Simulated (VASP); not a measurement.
Write the native input for VASP 6.6.1 that does the following.

```
Task                   : single point
Functional             : r2SCAN
Potentials or basis    : VASP PAW PBE potentials, release 64 (Mo_sv, Se)
Cutoff                 : 550 eV
k mesh                 : 12 × 12 × 2
Occupations            : gaussian, width 0.01 eV
Spin                   : no spin polarisation
Dipole correction      : no
Further INCAR settings : ALGO = Normal; EDIFF = 1e-06; NBANDS = 35
```

The system is MoSe2.

```
Mo Se
1.0
     3.30534    0.00000    0.00000
    -1.65267    2.86251    0.00000
     0.00000    0.00000   13.09337
Mo Se
2 4
Direct
  0.33333 0.66667 0.25000
  0.66667 0.33333 0.75000
  0.33333 0.66667 0.62342
  0.66667 0.33333 0.12342
  0.33333 0.66667 0.87658
  0.66667 0.33333 0.37658
```

These files were run (other wordings do the same):

POSCAR

```
MoSe2
1.0
    3.3053426452      0.0000000000      0.0000000000
   -1.6526713226      2.8625106990      0.0000000000
    0.0000000000      0.0000000000     13.0933673196
Mo Se
2 4
Direct
    0.3333333333      0.6666666667      0.2500000000
    0.6666666667      0.3333333333      0.7500000000
    0.3333333333      0.6666666667      0.6234185171
    0.6666666667      0.3333333333      0.1234185171
    0.3333333333      0.6666666667      0.8765814829
    0.6666666667      0.3333333333      0.3765814829
```

INCAR.step1

```
PREC     = Accurate       # precision mode
ENCUT    = 550            # plane-wave cutoff, eV
ISMEAR   = 0              # smearing method
SIGMA    = 0.01           # smearing width, eV
LREAL    = False          # projectors in reciprocal space
LASPH    = True           # aspherical terms in the spheres
NELM     = 120            # most SCF steps
NBANDS   = 35             # bands
GGA      = PE             # functional
ALGO     = Normal         # electronic algorithm
EDIFF    = 1E-5           # SCF threshold, eV
LWAVE    = True           # write WAVECAR
LCHARG   = False          # write CHGCAR
GGA_COMPAT= False
```

INCAR.step2

```
PREC     = Accurate       # precision mode
ENCUT    = 550            # plane-wave cutoff, eV
EDIFF    = 1E-6           # SCF threshold, eV
ISMEAR   = 0              # smearing method
SIGMA    = 0.01           # smearing width, eV
LREAL    = False          # projectors in reciprocal space
LASPH    = True           # aspherical terms in the spheres
NELM     = 120            # most SCF steps
ALGO     = Normal         # electronic algorithm
ISIF     = 2              # what is computed and relaxed
LWAVE    = False          # write WAVECAR
LCHARG   = False          # write CHGCAR
METAGGA  = R2SCAN         # meta-GGA
LMIXTAU  = True         
NBANDS   = 35             # bands
ISTART   = 1            
GGA_COMPAT= False
```

KPOINTS

```
regular mesh
0
Gamma
  12 12 2
```

Potentials or basis: VASP PAW PBE potentials, release 64 (Mo_sv, Se).

Run with:

```bash
$ cat potpaw_PBE.64/Mo_sv/POTCAR potpaw_PBE.64/Se/POTCAR > POTCAR
$ cp INCAR.step1 INCAR
$ mpirun -np 1 vasp_std > vasp.out
$ cp INCAR.step2 INCAR
$ mpirun -np 1 vasp_std > vasp.out
```

It gave:

```yaml
Pressure: 1.5 GPa
Largest_force: 0.005 eV/Å
Band_gap_on_the_k_mesh: 1.03 eV (least direct gap 1.50 eV)
```

Caveat: the PAW data sets were made with another functional, which shifts forces and pressure a little.

Wall time 17 min on 1 thread of Oxide Virtual Turin-like Processor (shared host), peak memory 0.35 GiB.
